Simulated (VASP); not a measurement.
# Co (P6_3/mmc) in VASP: notebook

Co is run at these levels: PBEsol; tasks: single point.

All numbers are computed with VASP 6.6.1; they aren't measurements. Logs are shortened: lines on timing, memory, paths and dates and some standing lists are left out, and cuts for length are marked.

## Step 1: The cell of the first run

The structure is hexagonal, space group P6_3/mmc (No. 194). Conventional cell: a = 2.442 Å, b = 2.442 Å, c = 7.901 Å, α = 90.00°, β = 90.00°, γ = 120.00°. Within 3.2 Å of Co (site symmetry -6m2) lie 12 Co at 2.43 to 2.44 Å. Within 3.2 Å of Co (site symmetry -3m) lie 12 Co at 2.43 to 2.44 Å.

## Step 2: Single point, PBEsol, collinear spin, ferromagnetic start

Contents of INCAR:

```
SYSTEM = Co
PREC = Accurate
ENCUT = 520
EDIFF = 1E-7
ISMEAR = -1
SIGMA = 0.05
LREAL = .False.
LASPH = .True.
NELM = 150
ALGO = Normal
ISIF = 2
LWAVE = .False.
LCHARG = .False.
ISPIN = 2
MAGMOM = 2 2 2 2
LORBIT = 11
LMAXMIX = 4
GGA = PS
NBANDS = 30
```

Contents of KPOINTS:

```
regular mesh
0
Gamma
  12 12 4
  0 0 0
```

Contents of POSCAR:

```
Co
1.0
    2.4418091044      0.0000000000      0.0000000000
   -1.2209045522      2.1146687156      0.0000000000
    0.0000000000      0.0000000000      7.9009589251
Co
4
Direct
    0.6666666667      0.3333333333      0.7500000000
    0.0000000000      0.0000000000      0.5000000000
    0.3333333333      0.6666666667      0.2500000000
    0.0000000000      0.0000000000      0.0000000000
```

Potentials or basis: VASP PAW PBE potentials, release 64 (Co).

Run with:

```console
> cat potpaw_PBE.64/Co/POTCAR > POTCAR
> mpirun -np 1 vasp_std > vasp.out
```

OUTCAR:

```text
SYSTEM = Co
   PREC = Accurate
   ENCUT = 520
   EDIFF = 1E-7
   ISMEAR = -1
   LREAL = .False.
   LASPH = .True.
   NELM = 150
   ISIF = 2
   ISPIN = 2
   LORBIT = 11
   GGA = PS

 ion  position               nearest neighbor table
   1  0.667  0.333  0.750-   2 2.43   4 2.43   2 2.43   4 2.43   2 2.43   4 2.43
   2  0.000  0.000  0.500-   1 2.43   3 2.43   3 2.43   1 2.43   1 2.43   3 2.43
   3  0.333  0.667  0.250-   2 2.43   4 2.43   2 2.43   4 2.43   2 2.43   4 2.43
   4  0.000  0.000  0.000-   1 2.43   3 2.43   3 2.43   1 2.43   1 2.43   3 2.43

  LATTYP: Found a hexagonal cell.
 ALAT       =     2.4418091044
 C/A-ratio  =     3.2356988558

  Lattice vectors:

 A1 = (   2.4418091044,   0.0000000000,   0.0000000000)
 A2 = (  -1.2209045522,   2.1146687156,   0.0000000000)
 A3 = (   0.0000000000,   0.0000000000,   7.9009589251)

Analysis of symmetry for initial positions (statically):
=====================================================================
 Subroutine PRICEL returns:
 Original cell was already a primitive cell.

 Routine SETGRP: Setting up the symmetry group for a
 hexagonal supercell.

 Subroutine GETGRP returns: Found 24 space group operations
 (whereof 12 operations were pure point group operations)
 out of a pool of 24 trial point group operations.

The static configuration has the point symmetry D_3d.
 The point group associated with its full space group is D_6h.

Analysis of symmetry for dynamics (positions and initial velocities):
=====================================================================
 Subroutine PRICEL returns:
 Original cell was already a primitive cell.

 Routine SETGRP: Setting up the symmetry group for a
 hexagonal supercell.

 Subroutine GETGRP returns: Found 24 space group operations
 (whereof 12 operations were pure point group operations)
 out of a pool of 24 trial point group operations.

The dynamic configuration has the point symmetry D_3d.
 The point group associated with its full space group is D_6h.

Analysis of structural, dynamic, and magnetic symmetry:
=====================================================================
 Subroutine PRICEL returns:
 Original cell was already a primitive cell.

 Routine SETGRP: Setting up the symmetry group for a
 hexagonal supercell.

 Subroutine GETGRP returns: Found 24 space group operations
 (whereof 12 operations were pure point group operations)
 out of a pool of 24 trial point group operations.

The overall configuration has the point symmetry D_3d.
 The point group associated with its full space group is D_6h.

[... 124 lines left out ...]
  Fermi-wavevector in a.u.,A,eV,Ry     =   1.570234  2.967312 33.546999  2.465635
  Thomas-Fermi vector in A             =   2.671998
   LORBIT       =     11    0 simple, 1 ext, 2 COOP (PROOUT), +10 PAW based schemes
   GGA     = PS    functional components
   LHFCALC =     F    Hartree Fock is set to
   AEXX    =    0.0000 exact exchange contribution
   IVDW    =     0    specifies the selected vdW correction
   LEPSILON=     F    determine dielectric tensor
   LRPA    =     F    only Hartree local field effects (RPA)
 spin polarized calculation
  energy-cutoff  :      520.00
  volume of cell :       40.80
 maximum number of plane-waves:      1119
   NGX =  9   NGY =  9   NGZ = 29

 number of electron      35.9999948 magnetization       6.3083138

 Free energy of the ion-electron system (eV)
  ---------------------------------------------------
  ext. energy  EPLUGINS =         0.00000000
  ---------------------------------------------------
  free energy    TOTEN  =       -30.91091313 eV

  energy without entropy =      -30.87655368  energy(sigma->0) =      -30.89373341

 E-fermi :  11.0298     XC(G=0): -13.9489

 val. band max:       11.0256057112   @ k =   0.3333   0.0833   0.0000
 cond. band min:      11.0342290596   @ k =   0.2500   0.0000   0.2500
 fundamental gap:      0.0086233484
 Fermi energy:        11.0297690367

 spin component 1

 k-point     1 :       0.0000    0.0000    0.0000
  band No.  band energies     occupation
      1       1.6226      1.00000
      2       3.9473      1.00000
      3       3.9713      1.00000
      4       5.5359      1.00000
      5       7.9154      1.00000
      6       7.9496      1.00000
[... 781 lines left out ...]
     29      26.4862      0.00000
     30      27.1839      0.00000

 [... further k-points ...]

 spin component 2

 k-point     1 :       0.0000    0.0000    0.0000
  band No.  band energies     occupation
      1       1.7080      1.00000
      2       4.1133      1.00000
      3       4.1196      1.00000
      4       6.4604      1.00000
      5       9.2241      1.00000
      6       9.2762      1.00000
[... 781 lines left out ...]
     29      26.9054      0.00000
     30      27.6466      0.00000

 [... further k-points ...]
[... 5 lines left out ...]
  --------------------------------------------------------------------------------------
  -------------------------------------------------------------------------------------
  Total        1.0013763      1.0013763      1.0153650     -0.0000000     -0.0000000      0.0000000
  in kB       39.3254813     39.3254813     39.8748369     -0.0000000     -0.0000000      0.0000000
  external PRESSURE =      39.5085998 kB  Pullay stress =       0.0000000 kB

 VOLUME and BASIS-vectors are now :
 -----------------------------------------------------------------------------
  energy-cutoff  :      520.00
  volume of cell :       40.80
      direct lattice vectors                 reciprocal lattice vectors
     2.441809104  0.000000000  0.000000000     0.409532423  0.236443655  0.000000000
    -1.220904552  2.114668716  0.000000000     0.000000000  0.472887310  0.000000000
     0.000000000  0.000000000  7.900958925     0.000000000  0.000000000  0.126566915

 POSITION                                       TOTAL-FORCE (eV/Angst)
 -----------------------------------------------------------------------------------
      1.22090      0.70489      5.92572         0.000000      0.000000      0.000000
      0.00000      0.00000      3.95048        -0.000000      0.000000     -0.000000
     -0.00000      1.40978      1.97524        -0.000000     -0.000000     -0.000000
      0.00000      0.00000      0.00000        -0.000000      0.000000     -0.000000
 -----------------------------------------------------------------------------------
    total drift:                                0.000000     -0.000000      0.000000

  FREE ENERGIE OF THE ION-ELECTRON SYSTEM (eV)
  ---------------------------------------------------
  free  energy   TOTEN  =       -30.9109131297 eV

  energy  without entropy=      -30.8765536838  energy(sigma->0) =      -30.89373341

 total charge

# of ion       s       p       d       tot
------------------------------------------
    1        0.517   0.584   7.296   8.397
    2        0.517   0.580   7.304   8.401
    3        0.517   0.584   7.296   8.397
    4        0.517   0.580   7.304   8.401
--------------------------------------------------
tot          2.068   2.329  29.199  33.596

 magnetization (x)

# of ion       s       p       d       tot
------------------------------------------
    1       -0.014  -0.049   1.652   1.589
    2       -0.015  -0.046   1.631   1.570
    3       -0.014  -0.049   1.652   1.589
    4       -0.015  -0.046   1.631   1.570
--------------------------------------------------
tot         -0.057  -0.191   6.566   6.318
```

OSZICAR:

```text
N       E                     dE             d eps       ncg     rms          rms(c)
DAV:   1     0.236829994239E+03    0.23683E+03   -0.15348E+04  7000   0.164E+03
DAV:   2    -0.206424304133E+02   -0.25747E+03   -0.23944E+03  6846   0.311E+02
[... 11 lines left out ...]
DAV:  14    -0.309109098222E+02    0.23148E-04   -0.13927E-04  8624   0.229E-01    0.258E-02
DAV:  15    -0.309109146038E+02   -0.47817E-05   -0.15096E-05  9374   0.367E-02    0.259E-02
DAV:  16    -0.309109126256E+02    0.19783E-05   -0.10074E-05  8104   0.647E-02    0.385E-03
DAV:  17    -0.309109128647E+02   -0.23916E-06   -0.65454E-07  7094   0.733E-03    0.401E-03
DAV:  18    -0.309109130706E+02   -0.20588E-06   -0.17935E-07  3790   0.846E-03    0.113E-03
DAV:  19    -0.309109131297E+02   -0.59069E-07   -0.23376E-08  3726   0.129E-03
   1 F= -.30910913E+02 E0= -.30893733E+02  d E =-.343594E-01  mag=     6.3083
```

stdout:

```text
POSCAR found type information on POSCAR Co
 POSCAR found :  1 types and       4 ions
 scaLAPACK will be used
 -----------------------------------------------------------------------------
|                                                                             |
|                                                                             |
|     You enforced a specific xc type in the INCAR file but a different       |
|     I HOPE YOU KNOW WHAT YOU ARE DOING!                                     |
|                                                                             |
 -----------------------------------------------------------------------------

 LDA part: xc-table for (Slater+PW92), standard interpolation
 POSCAR, INCAR and KPOINTS ok, starting setup
 FFT: planning ... GRIDC
 FFT: planning ... GRID_SOFT
 FFT: planning ... GRID
 WAVECAR not read
 entering main loop
```

Run time: 3.2 min. Hardware: 1 thread of Intel Xeon 6975P-C (Granite Rapids), shared host; peak memory 0.22 GiB.

Results:

```
Free energy                                           : -30.9109 eV
Pressure                                              : 4.0 GPa
Net moment                                            : 6.31 μB per cell
Site moments                                          : Co +1.59, +1.57 (each value once) μB
Valence electrons inside the program's atomic spheres : Co 8.40
```

Levels at points of the mesh, in eV from the Fermi level:
Spin up:
| k point | band 19 | band 20 | band 21 | band 22 | band 23 | band 24 |
| --- | --- | --- | --- | --- | --- | --- |
| (0.00, 0.00, 0.00) | -1.44 | -1.09 | -1.09 | -0.65 | -0.65 | -0.25 |
| (0.50, 0.00, 0.00) | -0.40 | -0.38 | 0.21 | 1.37 | 2.66 | 3.29 |
| (0.00, 0.00, 0.50) | -1.60 | -1.60 | -0.85 | -0.85 | -0.85 | -0.85 |
| (0.50, 0.00, 0.50) | -0.44 | -0.44 | 1.34 | 1.34 | 2.96 | 2.96 |
Spin down:
```tsv
k point	band 11	band 12	band 13	band 14	band 15	band 16	band 17	band 18
(0.00, 0.00, 0.00)	-1.17	-0.94	-0.94	-0.89	-0.89	-0.20	-0.01	-0.01
(0.50, 0.00, 0.00)	-0.85	-0.16	-0.14	0.53	1.22	1.25	1.29	1.29
(0.00, 0.00, 0.50)	-1.18	-1.18	-1.06	-1.06	-1.06	-1.06	0.20	0.20
(0.50, 0.00, 0.50)	-0.92	-0.92	-0.25	-0.25	0.85	0.85	1.24	1.24
```

Caveat: the cell stands under pressure; the PAW data sets were made with another functional, which shifts forces and pressure a little.

## Step 3: Single point, PBEsol, collinear spin, ferromagnetic start

This run uses another cell than the first one, of 10.41 Å³/atom.

Contents of INCAR:

```
PREC     = Accurate       # precision mode
ENCUT    = 520            # plane-wave cutoff, eV
EDIFF    = 1E-7           # SCF threshold, eV
ISMEAR   = -1             # smearing method
SIGMA    = 0.05           # smearing width, eV
LREAL    = False          # projectors in reciprocal space
LASPH    = True           # aspherical terms in the spheres
NELM     = 150            # most SCF steps
ALGO     = Normal         # electronic algorithm
ISIF     = 2              # what is computed and relaxed
LWAVE    = False          # write WAVECAR
LCHARG   = False          # write CHGCAR
ISPIN    = 2              # spin polarisation
MAGMOM   = 2 2 2 2        # initial moments
LORBIT   = 11             # projections on sites
LMAXMIX  = 4              # l up to which the mixer works
GGA      = PS             # functional
NBANDS   = 30             # bands
```

Contents of KPOINTS:

```
regular mesh
0
Gamma
  12 12 4
```

Contents of POSCAR:

```
Co
1.0
    2.4593596301      0.0000000000      0.0000000000
   -1.2296798151      2.1298679167      0.0000000000
    0.0000000000      0.0000000000      7.9508970705
Co
4
Direct
    0.6666666667      0.3333333333      0.7500000000
    0.0000000000      0.0000000000      0.5000000000
    0.3333333333      0.6666666667      0.2500000000
    0.0000000000      0.0000000000      0.0000000000
```

Potentials or basis: VASP PAW PBE potentials, release 64 (Co).

Run with:

```console
> cat potpaw_PBE.64/Co/POTCAR > POTCAR
> mpirun -np 1 vasp_std > vasp.out
```

It took 3.6 min on 1 thread of Intel Xeon 6975P-C (Granite Rapids), shared host; peak memory 0.22 GiB.

It converged, with:

```yaml
Free_energy: -30.9188 eV
Pressure: -0.9 GPa
Net_moment: 6.43 μB per cell
Site_moments: Co +1.62, +1.60 (each value once) μB
Valence_electrons_inside_the_program's_atomic_spheres: Co 8.35, 8.36 (each value once)
```

Levels at points of the mesh, in eV from the Fermi level:
Spin up:
```
           k point  band 17  band 18  band 19  band 20  band 21  band 22  band 23  band 24  band 25  band 26
(0.00, 0.00, 0.00)    -1.81    -1.47    -1.47    -1.12    -1.12    -0.70    -0.70    -0.23     6.66    15.40
(0.50, 0.00, 0.00)    -0.58    -0.49    -0.45    -0.43     0.20     1.35     2.56     3.19     7.23     7.26
(0.00, 0.00, 0.50)    -1.62    -1.62    -1.62    -1.62    -0.88    -0.88    -0.88    -0.88     9.72     9.72
(0.50, 0.00, 0.50)    -0.63    -0.63    -0.49    -0.49     1.28     1.28     2.87     2.87     7.59     7.59
```
Spin down:
```
           k point  band 11  band 12  band 13  band 14  band 15  band 16  band 17  band 18
(0.00, 0.00, 0.00)    -1.12    -0.89    -0.89    -0.84    -0.84    -0.18     0.01     0.01
(0.50, 0.00, 0.00)    -0.81    -0.14    -0.11     0.53     1.21     1.24     1.27     1.28
(0.00, 0.00, 0.50)    -1.12    -1.12    -1.01    -1.01    -1.01    -1.01     0.21     0.21
(0.50, 0.00, 0.50)    -0.89    -0.89    -0.23    -0.23     0.84     0.84     1.22     1.22
```

Caveat: the PAW data sets were made with another functional, which shifts forces and pressure a little.
